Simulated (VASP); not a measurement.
# In2SnTe2 (P4/mmm) in VASP: relaxation of cell and atoms with PBE

Aim: the relaxation of cell and atoms of In2SnTe2 with PBE.

Program: VASP 6.6.1. These are calculated values, not measurements. Logs are shortened: lines on timing, memory, paths and dates and some standing lists are left out, and cuts for length are marked.

**1. The cell of the first run**

It takes space group P4/mmm (No. 123, tetragonal). Conventional cell: a = 4.304 Å, b = 4.304 Å, c = 9.245 Å, α = 90.00°, β = 90.00°, γ = 90.00°. Within 4.0 Å of In (site symmetry 4mm) lie 1 In at 3.07 Å and 1 Te at 3.09 Å and 4 Sn at 3.41 Å. Sn (site symmetry 4/mmm) has 8 In at 3.41 Å and 4 Sn at 4.30 Å and 2 Te at 4.62 Å within 4.7 Å. Te (site symmetry 4/mmm) has 4 Te at 3.04 Å and 2 In at 3.09 Å within 4.0 Å. Within 4.0 Å of Te (site symmetry 4/mmm) lie 4 Te at 3.04 Å.

The cell was generated, and may not be a known phase.

**2. Relaxation of cell and atoms, PBE**

The input, INCAR:

```
PREC = Accurate
ENCUT = 600
EDIFF = 1E-6
ISMEAR = 0
SIGMA = 0.1
LREAL = F
LASPH = T
NELM = 100
ALGO = Fast
ISIF = 3
LWAVE = F
LCHARG = F
GGA = PE
IBRION = 2
NSW = 100
EDIFFG = -0.01
```

The input, KPOINTS:

```
regular mesh
0
Gamma
  10 10 4
```

The input, POSCAR:

```
In2SnTe2
1.0
    4.3041333350      0.0000000000      0.0000000000
    0.0000000000      4.3041333350      0.0000000000
    0.0000000000      0.0000000000      9.2452995406
In Sn Te
2 1 2
Direct
    0.0000000000      0.0000000000      0.6659016064
    0.0000000000      0.0000000000      0.3340983936
    0.5000000000      0.5000000000      0.5000000000
    0.0000000000      0.0000000000      0.0000000000
    0.5000000000      0.5000000000      0.0000000000
```

Potentials or basis: VASP PAW PBE potentials, release 64 (In_d, Sn_d, Te).

The run is started by

```sh
$ cat potpaw_PBE.64/In_d/POTCAR potpaw_PBE.64/Sn_d/POTCAR potpaw_PBE.64/Te/POTCAR > POTCAR
$ mpirun -np 1 vasp_std > vasp.out
```

OUTCAR:

```text
PREC = Accurate
   ENCUT = 600
   EDIFF = 1E-6
   ISMEAR = 0
   LREAL = F
   LASPH = T
   NELM = 100
   ISIF = 3
   GGA = PE
   IBRION = 2
   NSW = 100
   EDIFFG = -0.01

 ion  position               nearest neighbor table
   1  0.000  0.000  0.666-   2 3.07   4 3.09   3 3.41   3 3.41   3 3.41   3 3.41
   2  0.000  0.000  0.334-   1 3.07   4 3.09   3 3.41   3 3.41   3 3.41   3 3.41
   3  0.500  0.500  0.500-   1 3.41   2 3.41   1 3.41   2 3.41   1 3.41   2 3.41   1 3.41   2 3.41

   4  0.000  0.000  0.000-   5 3.04   5 3.04   5 3.04   5 3.04   1 3.09   2 3.09
   5  0.500  0.500  0.000-   4 3.04   4 3.04   4 3.04   4 3.04

  LATTYP: Found a simple tetragonal cell.
 ALAT       =     4.3041333350
 C/A-ratio  =     2.1480049109

  Lattice vectors:

 A1 = (   4.3041333350,   0.0000000000,   0.0000000000)
 A2 = (   0.0000000000,   4.3041333350,   0.0000000000)
 A3 = (   0.0000000000,   0.0000000000,   9.2452995406)

Analysis of symmetry for initial positions (statically):
=====================================================================
 Subroutine PRICEL returns:
 Original cell was already a primitive cell.

 Routine SETGRP: Setting up the symmetry group for a
 simple tetragonal supercell.

 Subroutine GETGRP returns: Found 16 space group operations
 (whereof 16 operations were pure point group operations)
 out of a pool of 16 trial point group operations.

The static configuration has the point symmetry D_4h.

Analysis of symmetry for dynamics (positions and initial velocities):
=====================================================================
 Subroutine PRICEL returns:
 Original cell was already a primitive cell.

 Routine SETGRP: Setting up the symmetry group for a
 simple tetragonal supercell.

 Subroutine GETGRP returns: Found 16 space group operations
 (whereof 16 operations were pure point group operations)
 out of a pool of 16 trial point group operations.

The dynamic configuration has the point symmetry D_4h.

 Subroutine INISYM returns: Found 16 space group operations
 (whereof 16 operations are pure point group operations),
 and found     1 'primitive' translations

----------------------------------------------------------------------------------------

                                     Primitive cell

  volume of cell :     171.2744

  direct lattice vectors                    reciprocal lattice vectors
     4.304133335  0.000000000  0.000000000     0.232334810  0.000000000  0.000000000
     0.000000000  4.304133335  0.000000000     0.000000000  0.232334810  0.000000000
     0.000000000  0.000000000  9.245299541     0.000000000  0.000000000  0.108163072

  length of vectors
     4.304133335  4.304133335  9.245299541     0.232334810  0.232334810  0.108163072

  position of ions in fractional coordinates (direct lattice)
     0.000000000  0.000000000  0.665901606
     0.000000000  0.000000000  0.334098394
     0.500000000  0.500000000  0.500000000
     0.000000000  0.000000000  0.000000000
     0.500000000  0.500000000  0.000000000

  ion indices of the primitive-cell ions
   primitive index   ion index
                 1           1
                 2           2
                 3           3
                 4           4
                 5           5

----------------------------------------------------------------------------------------

 KPOINTS: regular mesh

Automatic generation of k-mesh.
 Grid dimensions read from file:
 generate k-points for:   10   10    4

 Generating k-lattice:

  Cartesian coordinates                     Fractional coordinates (reciprocal lattice)
     0.023233481  0.000000000  0.000000000     0.100000000  0.000000000  0.000000000
     0.000000000  0.023233481  0.000000000     0.000000000  0.100000000  0.000000000
     0.000000000  0.000000000  0.027040768     0.000000000  0.000000000  0.250000000

  Length of vectors
     0.023233481  0.023233481  0.027040768

  Shift w.r.t. Gamma in fractional coordinates (k-lattice)
     0.000000000  0.000000000  0.000000000

 Subroutine IBZKPT returns following result:
 ===========================================

 Found     63 irreducible k-points:

 Following reciprocal coordinates:
            Coordinates               Weight
  0.000000  0.000000  0.000000      1.000000
  0.100000  0.000000  0.000000      4.000000
  0.200000  0.000000  0.000000      4.000000
  0.300000  0.000000  0.000000      4.000000
  0.400000  0.000000  0.000000      4.000000
  0.500000  0.000000  0.000000      2.000000
[... 16 lines left out ...]
  0.100000  0.000000  0.250000      8.000000
  0.200000  0.000000  0.250000      8.000000
 [... further k-points ...]
   k-points           NKPTS =     63   k-points in BZ     NKDIM =     63   number of bands    NBANDS=     31
   number of dos      NEDOS =    301   number of ions     NIONS =      5
   total plane-waves  NPLWV = 103680
   dimension x,y,z NGX =    36 NGY =   36 NGZ =   80
   dimension x,y,z NGXF=    72 NGYF=   72 NGZF=  160
   ions per type =               2   1   2
   NGX,Y,Z   is equivalent  to a cutoff of  13.90, 13.90, 14.39 a.u.
   NGXF,Y,Z  is equivalent  to a cutoff of  27.81, 27.81, 28.77 a.u.
 SYSTEM =  unknown system
   PREC   = accura    normal or accurate (medium, high low for compatibility)
   ISTART =      0    job   : 0-new  1-cont  2-samecut
   ICHARG =      2    charge: 1-file 2-atom 10-const
   ISPIN  =      1    spin polarized calculation?
   LNONCOLLINEAR =      F non collinear calculations
   LSORBIT =      F    spin-orbit coupling
   LASPH  =      T    aspherical Exc in radial PAW
   ENCUT  =  600.0 eV  44.10 Ry    6.64 a.u.   8.60  8.60 18.47*2*pi/ulx,y,z
   NELM   =    100;   NELMIN=  2; NELMDL= -5     # of ELM steps
   EDIFF  = 0.1E-05   stopping-criterion for ELM
   LREAL  =      F    real-space projection
   EDIFFG = -.1E-01   stopping-criterion for IOM
   NSW    =    100    number of steps for IOM
   IBRION =      2    ionic relax: 0-MD 1-quasi-New 2-CG
   NFREE  =      1    steps in history (QN), initial steepest desc. (CG)
   ISIF   =      3    stress and relaxation
   ISYM   =      2    0-nonsym 1-usesym 2-fastsym
   POTIM  = 0.5000    time-step for ionic-motion
   TEBEG  =    0.0;   TEEND  =   0.0 temperature during run
   PSTRESS=    0.0 pullay stress
   NELECT =      52.0000    total number of electrons
   NUPDOWN=      -1.0000    fix difference up-down
   EMIN   =  10.00;   EMAX   =-10.00  energy-range for DOS
   EFERMI =   0.00;   METHOD = LEGACY
   ISMEAR =     0;   SIGMA  =   0.10  broadening in eV -4-tet -1-fermi 0-gaus
   EFERMI_NEDOS =   21; number of points for ismear=-14 and -15
   IALGO  =     68    algorithm
   IMIX   =      4    mixing-type and parameters
     AMIX     =   0.40;   BMIX     =  1.00
     AMIX_MAG =   1.60;   BMIX_MAG =  1.00
  volume/ion in A,a.u.               =      34.25       231.16
  Fermi-wavevector in a.u.,A,eV,Ry     =   1.100302  2.079269 16.472083  1.210664
  Thomas-Fermi vector in A             =   2.236711
   LORBIT       =      0    0 simple, 1 ext, 2 COOP (PROOUT), +10 PAW based schemes
   GGA     = PE    functional components
   LHFCALC =     F    Hartree Fock is set to
   AEXX    =    0.0000 exact exchange contribution
   IVDW    =     0    specifies the selected vdW correction
   LEPSILON=     F    determine dielectric tensor
   LRPA    =     F    only Hartree local field effects (RPA)
 conjugate gradient relaxation of ions
 non-spin polarized calculation
 RMM-DIIS sequential band-by-band and
 Gauss-broadening in eV      SIGMA  =   0.10
  energy-cutoff  :      600.00
  volume of cell :      171.27
 maximum number of plane-waves:      5750
 NGX is ok and might be reduce to    36

--------------------------------------- Ionic step        1  -------------------------------------------

 number of electron      52.0000014 magnetization

 Free energy of the ion-electron system (eV)
  ---------------------------------------------------
  ext. energy  EPLUGINS =         0.00000000
  ---------------------------------------------------
  free energy    TOTEN  =       -14.59637368 eV

  energy without entropy =      -14.57712551  energy(sigma->0) =      -14.58674960

------------------------ aborting loop because EDIFF is reached ----------------------------------------

  FORCE on cell =-STRESS in cart. coord.  units (eV):
  Direction    XX          YY          ZZ          XY          YZ          ZX
  --------------------------------------------------------------------------------------
  -------------------------------------------------------------------------------------
  Total       -0.1802239     -0.1802239     -0.4030639      0.0000000      0.0000000      0.0000000
  in kB       -1.6858948     -1.6858948     -3.7704401      0.0000000      0.0000000      0.0000000
  external PRESSURE =      -2.3807432 kB  Pullay stress =       0.0000000 kB
[... 98 lines left out ...]
  FREE ENERGIE OF THE ION-ELECTRON SYSTEM (eV)
  ---------------------------------------------------
  free  energy   TOTEN  =       -14.5977266758 eV

  energy  without entropy=      -14.5786598964  energy(sigma->0) =      -14.58819329

[... ionic steps 4 to 9 ...]

--------------------------------------- Ionic step       10  -------------------------------------------

 number of electron      52.0000015 magnetization

------------------------ aborting loop because EDIFF is reached ----------------------------------------

  FORCE on cell =-STRESS in cart. coord.  units (eV):
  Direction    XX          YY          ZZ          XY          YZ          ZX
  --------------------------------------------------------------------------------------
  -------------------------------------------------------------------------------------
  Total       -0.0428144     -0.0428144     -0.0528417      0.0000000      0.0000000      0.0000000
  in kB       -0.4031365     -0.4031365     -0.4975534      0.0000000      0.0000000      0.0000000
  external PRESSURE =      -0.4346088 kB  Pullay stress =       0.0000000 kB
[... 63 lines left out ...]
  energy  without entropy=      -14.5790445416  energy(sigma->0) =      -14.58853767

--------------------------------------- Ionic step       12  -------------------------------------------

 number of electron      52.0000015 magnetization

 Free energy of the ion-electron system (eV)
  ---------------------------------------------------
  ext. energy  EPLUGINS =         0.00000000
  ---------------------------------------------------
  free energy    TOTEN  =       -14.59808266 eV

  energy without entropy =      -14.57913759  energy(sigma->0) =      -14.58861012

 E-fermi :   5.4964     XC(G=0):  -9.0361

 val. band max:        5.4903776778   @ k =   0.1000   0.0000   0.5000
 cond. band min:       5.4969849366   @ k =   0.2000   0.1000   0.5000
 fundamental gap:      0.0066072589
 Fermi energy:         5.4964209655

 k-point     1 :       0.0000    0.0000    0.0000
  band No.  band energies     occupation
      1     -15.9277      2.00000
      2     -15.9275      2.00000
      3     -15.9190      2.00000
      4     -15.9190      2.00000
      5     -15.9176      2.00000
      6      -9.3046      2.00000
[... 805 lines left out ...]
     30       7.4771      0.00000
     31       9.1740      0.00000

 [... further k-points ...]

------------------------ aborting loop because EDIFF is reached ----------------------------------------

  FORCE on cell =-STRESS in cart. coord.  units (eV):
  Direction    XX          YY          ZZ          XY          YZ          ZX
  --------------------------------------------------------------------------------------
  -------------------------------------------------------------------------------------
  Total        0.0243544      0.0243544      0.0290826      0.0000000     -0.0000000      0.0000000
  in kB        0.2296951      0.2296951      0.2742885      0.0000000     -0.0000000      0.0000000
  external PRESSURE =       0.2445596 kB  Pullay stress =       0.0000000 kB
[... 20 lines left out ...]
  FREE ENERGIE OF THE ION-ELECTRON SYSTEM (eV)
  ---------------------------------------------------
  free  energy   TOTEN  =       -14.5980826588 eV

  energy  without entropy=      -14.5791375865  energy(sigma->0) =      -14.58861012

 reached required accuracy - stopping structural energy minimisation
```

It took 23 min on 1 thread of AMD EPYC 9R45 (Zen 5), shared host; peak memory 0.6 GiB.

Results:

| Item | Value |
| --- | --- |
| Free energy | -14.5981 eV |
| Relaxed volume | 33.98 Å³/atom |
| Relaxed cell | a = 4.300 Å, b = 4.300 Å, c = 9.186 Å, α = 90.00°, β = 90.00°, γ = 90.00° |
| Space group after relaxing (to 0.1 Å) | P4/mmm (No. 123) |
| Energy gained by relaxing | 0.3 meV/atom |
| Ionic steps | 12 |
| Pressure after relaxing | 0.0 GPa |
| Band gap on the k mesh | zero (bands 26 and 27 overlap by 2.06 eV) |

The path:
```tsv
step	energy change (eV)	largest force (eV/Å)	pressure (GPa)	volume (Å³)
1	0.0000	0.0484	-0.24	171.27
2	-0.0014	0.0300	0.15	170.02
3	-0.0014	0.0403	-0.05	170.16
4	-0.0014	0.0278	-0.02	170.09
5	-0.0014	0.0291	0.00	170.06
6	-0.0016	0.0192	-0.02	170.11
7	-0.0016	0.0002	-0.06	170.21
8	-0.0017	0.0142	-0.07	170.17
9	-0.0017	0.0185	-0.05	170.15
10	-0.0017	0.0109	-0.04	170.16
11	-0.0017	0.0096	-0.05	170.16
12	-0.0017	0.0019	0.02	169.88
```

Final structure:
```
In Sn Te
1.0
     4.30026    0.00000    0.00000
     0.00000    4.30026    0.00000
     0.00000    0.00000    9.18644
In Sn Te
2 1 2
Direct
  0.00000 0.00000 0.66652
  0.00000 0.00000 0.33348
  0.50000 0.50000 0.50000
  0.00000 0.00000 0.00000
  0.50000 0.50000 0.00000
```

Caveat: spin-orbit coupling is left out, which moves the levels of the heavy elements.
